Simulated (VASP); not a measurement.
# SnO2 (I4/m) in VASP: further runs

SnO2 is run at these levels: PBE; tasks: single point.

Everything below comes from runs of VASP 6.6.1. Logs are shortened: lines on timing, memory, paths and dates and some standing lists are left out, and cuts for length are marked.

**1. The cell of the first run**

It takes space group I4/m (No. 87, tetragonal). Conventional cell: a = 10.747 Å, b = 10.747 Å, c = 3.232 Å, α = 90.00°, β = 90.00°, γ = 90.00°. Within 2.7 Å of Sn (site symmetry m) lie 6 O at 2.06 to 2.14 Å. Within 2.8 Å of O (site symmetry m) lie 3 Sn at 2.11 to 2.14 Å and 3 O at 2.70 to 2.77 Å. O (site symmetry m) has 3 Sn at 2.06 to 2.11 Å and 1 O at 2.70 Å within 2.8 Å.

**2. Single point, PBE**

File INCAR:

```
SYSTEM = SnO2
  ALGO = Normal
  EDIFF = 1E-6
  ENCUT = 520
  GGA = PE
  ISIF = 2
  ISMEAR = 0
  KPAR = 2
  LASPH = .TRUE.
  LCHARG = .TRUE.
  LREAL = .FALSE.
  LVHAR = .TRUE.
  LWAVE = .FALSE.
  NBANDS = 64
  NELM = 100
  PREC = Accurate
  SIGMA = 0.013000000000000001
```

File KPOINTS:

```
k-points
0
G
  9 9 9
  0 0 0
```

File POSCAR:

```
SnO2
1.0
   -5.3733100000      5.3733100000      1.6162330000
    5.3733100000     -5.3733100000      1.6162330000
    5.3733100000      5.3733100000     -1.6162330000
Sn O
4 8
Direct
    0.3510765000      0.8310675000      0.1821440000
    0.8310675000      0.6489235000      0.4799910000
    0.1689325000      0.3510765000      0.5200090000
    0.6489235000      0.1689325000      0.8178560000
    0.2056015000      0.1549285000      0.3605300000
    0.8450715000      0.2056015000      0.0506730000
    0.7943985000      0.8450715000      0.6394700000
    0.1549285000      0.7943985000      0.9493270000
    0.1610445000      0.5429605000      0.7040050000
    0.5429605000      0.8389555000      0.3819160000
    0.4570395000      0.1610445000      0.6180840000
    0.8389555000      0.4570395000      0.2959950000
```

Potentials or basis: VASP PAW PBE potentials, release 64 (Sn_d, O).

Command:

```console
> cat potpaw_PBE.64/Sn_d/POTCAR potpaw_PBE.64/O/POTCAR > POTCAR
> mpirun -np 2 vasp_std > vasp.out
```

OUTCAR:

```text
SYSTEM = SnO2
   EDIFF = 1E-6
   ENCUT = 520
   GGA = PE
   ISIF = 2
   ISMEAR = 0
   LASPH = .TRUE.
   LREAL = .FALSE.
   NELM = 100
   PREC = Accurate

 ion  position               nearest neighbor table
   1  0.351  0.831  0.182-  10 2.06   6 2.11   6 2.11  12 2.11  12 2.11   8 2.14   4 3.22   4 3.22

   2  0.831  0.649  0.480-  12 2.06   5 2.11   5 2.11  11 2.11  11 2.11   7 2.14   3 3.22   3 3.22

   3  0.169  0.351  0.520-   9 2.06   7 2.11   7 2.11  10 2.11  10 2.11   5 2.14   2 3.22   2 3.22

   4  0.649  0.169  0.818-  11 2.06   8 2.11   8 2.11   9 2.11   9 2.11   6 2.14   1 3.22   1 3.22

   5  0.206  0.155  0.361-   2 2.11   2 2.11   3 2.14
   6  0.845  0.206  0.051-   1 2.11   1 2.11   4 2.14
   7  0.794  0.845  0.639-   3 2.11   3 2.11   2 2.14
   8  0.155  0.794  0.949-   4 2.11   4 2.11   1 2.14
   9  0.161  0.543  0.704-   3 2.06   4 2.11   4 2.11
  10  0.543  0.839  0.382-   1 2.06   3 2.11   3 2.11
  11  0.457  0.161  0.618-   4 2.06   2 2.11   2 2.11
  12  0.839  0.457  0.296-   2 2.06   1 2.11   1 2.11

  LATTYP: Found a body centered tetragonal cell.
 ALAT       =    10.7466200000
 C/A-ratio  =     0.3007890853

  Lattice vectors:

 A1 = (  -5.3733100000,   5.3733100000,   1.6162330000)
 A2 = (   5.3733100000,  -5.3733100000,   1.6162330000)
 A3 = (   5.3733100000,   5.3733100000,  -1.6162330000)

Analysis of symmetry for initial positions (statically):
=====================================================================
 Subroutine PRICEL returns:
 Original cell was already a primitive cell.

 Routine SETGRP: Setting up the symmetry group for a
 body centered tetragonal supercell.

 Subroutine GETGRP returns: Found  8 space group operations
 (whereof  8 operations were pure point group operations)
 out of a pool of 16 trial point group operations.

The static configuration has the point symmetry C_4h.

Analysis of symmetry for dynamics (positions and initial velocities):
=====================================================================
 Subroutine PRICEL returns:
 Original cell was already a primitive cell.

 Routine SETGRP: Setting up the symmetry group for a
 body centered tetragonal supercell.

 Subroutine GETGRP returns: Found  8 space group operations
 (whereof  8 operations were pure point group operations)
 out of a pool of 16 trial point group operations.

The dynamic configuration has the point symmetry C_4h.

 Subroutine INISYM returns: Found  8 space group operations
 (whereof  8 operations are pure point group operations),
 and found     1 'primitive' translations

----------------------------------------------------------------------------------------

                                     Primitive cell

  volume of cell :     186.6585

  direct lattice vectors                    reciprocal lattice vectors
    -5.373310000  5.373310000  1.616233000     0.000000000  0.093052513  0.309361336
     5.373310000 -5.373310000  1.616233000     0.093052513  0.000000000  0.309361336
     5.373310000  5.373310000 -1.616233000     0.093052513  0.093052513  0.000000000

  length of vectors
     7.768985122  7.768985122  7.768985122     0.323052947  0.323052947  0.131596126

  position of ions in fractional coordinates (direct lattice)
     0.351076500  0.831067500  0.182144000
     0.831067500  0.648923500  0.479991000
     0.168932500  0.351076500  0.520009000
     0.648923500  0.168932500  0.817856000
     0.205601500  0.154928500  0.360530000
     0.845071500  0.205601500  0.050673000
     0.794398500  0.845071500  0.639470000
     0.154928500  0.794398500  0.949327000
     0.161044500  0.542960500  0.704005000
     0.542960500  0.838955500  0.381916000
     0.457039500  0.161044500  0.618084000
     0.838955500  0.457039500  0.295995000

  ion indices of the primitive-cell ions
   primitive index   ion index
                 1           1
                 2           2
                 3           3
                 4           4
                 5           5
                 6           6
                 7           7
                 8           8
                 9           9
                10          10
                11          11
                12          12

----------------------------------------------------------------------------------------

 KPOINTS: k-points

Automatic generation of k-mesh.
 Grid dimensions read from file:
 generate k-points for:    9    9    9

 Generating k-lattice:

  Cartesian coordinates                     Fractional coordinates (reciprocal lattice)
     0.000000000  0.010339168  0.034373482     0.111111111  0.000000000  0.000000000
     0.010339168  0.000000000  0.034373482     0.000000000  0.111111111  0.000000000
     0.010339168  0.010339168  0.000000000     0.000000000  0.000000000  0.111111111

  Length of vectors
     0.035894772  0.035894772  0.014621792

  Shift w.r.t. Gamma in fractional coordinates (k-lattice)
     0.000000000  0.000000000  0.000000000

 Subroutine IBZKPT returns following result:
 ===========================================

 Found    105 irreducible k-points:

 Following reciprocal coordinates:
            Coordinates               Weight
  0.000000  0.000000  0.000000      1.000000
  0.111111  0.000000 -0.000000      8.000000
  0.222222 -0.000000  0.000000      8.000000
  0.333333  0.000000 -0.000000      8.000000
  0.444444 -0.000000  0.000000      8.000000
  0.111111  0.111111 -0.000000      8.000000
[... 16 lines left out ...]
  0.444444  0.222222 -0.000000      8.000000
 -0.222222 -0.444444  0.000000      8.000000
 [... further k-points ...]
   k-points           NKPTS =    105   k-points in BZ     NKDIM =    105   number of bands    NBANDS=     64
   number of dos      NEDOS =    301   number of ions     NIONS =     12
   total plane-waves  NPLWV = 216000
   dimension x,y,z NGX =    60 NGY =   60 NGZ =   60
   dimension x,y,z NGXF=   120 NGYF=  120 NGZF=  120
   ions per type =               4   8
   NGX,Y,Z   is equivalent  to a cutoff of  12.84, 12.84, 12.84 a.u.
   NGXF,Y,Z  is equivalent  to a cutoff of  25.68, 25.68, 25.68 a.u.
 SYSTEM =  SnO2
   PREC   = accura    normal or accurate (medium, high low for compatibility)
   ISTART =      0    job   : 0-new  1-cont  2-samecut
   ICHARG =      2    charge: 1-file 2-atom 10-const
   ISPIN  =      1    spin polarized calculation?
   LNONCOLLINEAR =      F non collinear calculations
   LSORBIT =      F    spin-orbit coupling
   LASPH  =      T    aspherical Exc in radial PAW
   ENCUT  =  520.0 eV  38.22 Ry    6.18 a.u.  14.45 14.45 14.45*2*pi/ulx,y,z
   NELM   =    100;   NELMIN=  2; NELMDL= -5     # of ELM steps
   EDIFF  = 0.1E-05   stopping-criterion for ELM
   LREAL  =      F    real-space projection
   EDIFFG = 0.1E-04   stopping-criterion for IOM
   NSW    =      0    number of steps for IOM
   IBRION =     -1    ionic relax: 0-MD 1-quasi-New 2-CG
   NFREE  =      0    steps in history (QN), initial steepest desc. (CG)
   ISIF   =      2    stress and relaxation
   ISYM   =      2    0-nonsym 1-usesym 2-fastsym
   POTIM  = 0.5000    time-step for ionic-motion
   TEBEG  =    0.0;   TEEND  =   0.0 temperature during run
   PSTRESS=    0.0 pullay stress
   NELECT =     104.0000    total number of electrons
   NUPDOWN=      -1.0000    fix difference up-down
   EMIN   =  10.00;   EMAX   =-10.00  energy-range for DOS
   EFERMI =   0.00;   METHOD = LEGACY
   ISMEAR =     0;   SIGMA  =   0.01  broadening in eV -4-tet -1-fermi 0-gaus
   EFERMI_NEDOS =   21; number of points for ismear=-14 and -15
   IALGO  =     38    algorithm
   IMIX   =      4    mixing-type and parameters
     AMIX     =   0.40;   BMIX     =  1.00
     AMIX_MAG =   1.60;   BMIX_MAG =  1.00
  volume/ion in A,a.u.               =      15.55       104.97
  Fermi-wavevector in a.u.,A,eV,Ry     =   1.347111  2.545671 24.690599  1.814708
  Thomas-Fermi vector in A             =   2.474888
   LORBIT       =      0    0 simple, 1 ext, 2 COOP (PROOUT), +10 PAW based schemes
   GGA     = PE    functional components
   LHFCALC =     F    Hartree Fock is set to
   AEXX    =    0.0000 exact exchange contribution
   IVDW    =     0    specifies the selected vdW correction
   LEPSILON=     F    determine dielectric tensor
   LRPA    =     F    only Hartree local field effects (RPA)
 non-spin polarized calculation
 Gauss-broadening in eV      SIGMA  =   0.01
  energy-cutoff  :      520.00
  volume of cell :      186.66
 maximum number of plane-waves:      5062
 NGX is ok and might be reduce to    60

 number of electron     103.9999996 magnetization

 Free energy of the ion-electron system (eV)
  ---------------------------------------------------
  ext. energy  EPLUGINS =         0.00000000
  ---------------------------------------------------
  free energy    TOTEN  =       -73.81175557 eV

  energy without entropy =      -73.81175557  energy(sigma->0) =      -73.81175557

 E-fermi :   2.5974     XC(G=0):  -9.4147

 val. band max:        2.4920698945   @ k =  -0.4444   0.4444   0.4444
 cond. band min:       4.2516007075   @ k =   0.0000   0.0000   0.0000
 fundamental gap:      1.7595308130
 Fermi energy:         2.5973922380

 k-point     1 :       0.0000    0.0000    0.0000
  band No.  band energies     occupation
      1     -17.9496      2.00000
      2     -17.9496      2.00000
      3     -17.7813      2.00000
      4     -17.3933      2.00000
      5     -17.3014      2.00000
      6     -17.2601      2.00000
[... 56 lines left out ...]
     63      13.1613      0.00000
     64      13.1620      0.00000

 k-point     2 :       0.1111    0.0000   -0.0000
  band No.  band energies     occupation
      1     -17.9195      2.00000
      2     -17.9079      2.00000
      3     -17.7559      2.00000
      4     -17.3573      2.00000
      5     -17.3445      2.00000
      6     -17.3349      2.00000
[... 56 lines left out ...]
     63      12.8834      0.00000
     64      13.0278      0.00000

 k-point     3 :       0.2222   -0.0000    0.0000
  band No.  band energies     occupation
      1     -17.8653      2.00000
      2     -17.8400      2.00000
      3     -17.7767      2.00000
      4     -17.5335      2.00000
      5     -17.5012      2.00000
      6     -17.4631      2.00000
[... 1396 lines left out ...]
     63      12.3869      0.00000
     64      12.8820      0.00000

 k-point    24 :      -0.2222   -0.4444    0.0000
  band No.  band energies     occupation
      1     -17.9354      2.00000
      2     -17.8891      2.00000
      3     -17.8470      2.00000
      4     -17.7388      2.00000
      5     -17.6260      2.00000
      6     -17.4379      2.00000
[... 56 lines left out ...]
     63      12.4067      0.00000
     64      12.9300      0.00000

 [... further k-points ...]

------------------------ aborting loop because EDIFF is reached ----------------------------------------

  FORCE on cell =-STRESS in cart. coord.  units (eV):
  Direction    XX          YY          ZZ          XY          YZ          ZX
  --------------------------------------------------------------------------------------
  -------------------------------------------------------------------------------------
  Total        0.3373148      0.3373148      0.0314660     -0.0000001     -0.0000000      0.0000000
  in kB        2.8953306      2.8953306      0.2700874     -0.0000010     -0.0000000      0.0000000
  external PRESSURE =       2.0202495 kB  Pullay stress =       0.0000000 kB

 VOLUME and BASIS-vectors are now :
 -----------------------------------------------------------------------------
  energy-cutoff  :      520.00
  volume of cell :      186.66
      direct lattice vectors                 reciprocal lattice vectors
    -5.373310000  5.373310000  1.616233000     0.000000000  0.093052513  0.309361336
     5.373310000 -5.373310000  1.616233000     0.093052513  0.000000000  0.309361336
     5.373310000  5.373310000 -1.616233000     0.093052513  0.093052513  0.000000000

 POSITION                                       TOTAL-FORCE (eV/Angst)
 -----------------------------------------------------------------------------------
      3.55786     -1.60042      1.61623         0.137112      0.015005     -0.000000
      1.60042      3.55786      1.61623        -0.015005      0.137112      0.000000
      3.77289      1.81545     -0.00000         0.015005     -0.137112     -0.000000
      1.81545      6.97373      0.00000        -0.137112     -0.015005      0.000000
      1.66496      2.20952      0.00000         0.135883      0.143851      0.000000
     -3.16379      3.70835      1.61623         0.143851     -0.135883     -0.000000
      3.70835      3.16379      1.61623        -0.135883     -0.143851     -0.000000
      8.53710      1.66496      0.00000        -0.143851      0.135883     -0.000000
      5.83499      1.73068      0.00000         0.088262     -0.054808     -0.000000
      3.64263      0.46168      1.61623         0.054808      0.088262     -0.000000
      1.73068      4.91163      0.00000        -0.054808     -0.088262      0.000000
     -0.46168      3.64263      1.61623        -0.088262      0.054808     -0.000000
 -----------------------------------------------------------------------------------
    total drift:                               -0.000000     -0.000000      0.000000

  FREE ENERGIE OF THE ION-ELECTRON SYSTEM (eV)
  ---------------------------------------------------
  free  energy   TOTEN  =       -73.8117555669 eV

  energy  without entropy=      -73.8117555669  energy(sigma->0) =      -73.81175557
```

Wall time 13 min (2 MPI ranks of Intel Xeon 6975P-C (Granite Rapids), shared host); peak memory 1.1 GiB.

What came out:

| Property | Result |
| --- | --- |
| Free energy | -73.8118 eV |
| Pressure | 0.2 GPa |
| Largest force | 0.198 eV/Å |
| Band gap on the k mesh | 1.76 eV (least direct gap 1.86 eV) |

Forces in eV/Å, atoms in the order of the input:
```
Sn   0.137  0.015  0.000
Sn  -0.015  0.137  0.000
Sn   0.015 -0.137  0.000
Sn  -0.137 -0.015  0.000
O    0.136  0.144  0.000
O    0.144 -0.136  0.000
O   -0.136 -0.144  0.000
O   -0.144  0.136  0.000
O    0.088 -0.055  0.000
O    0.055  0.088  0.000
O   -0.055 -0.088  0.000
O   -0.088  0.055  0.000
```

Stress tensor (GPa, compression positive):
```
0.29 0.00 0.00
0.00 0.29 0.00
0.00 0.00 0.03
```

Caveat: spin-orbit coupling is left out, which moves the levels of the heavy elements.

(Continued in part 2 of 2.)
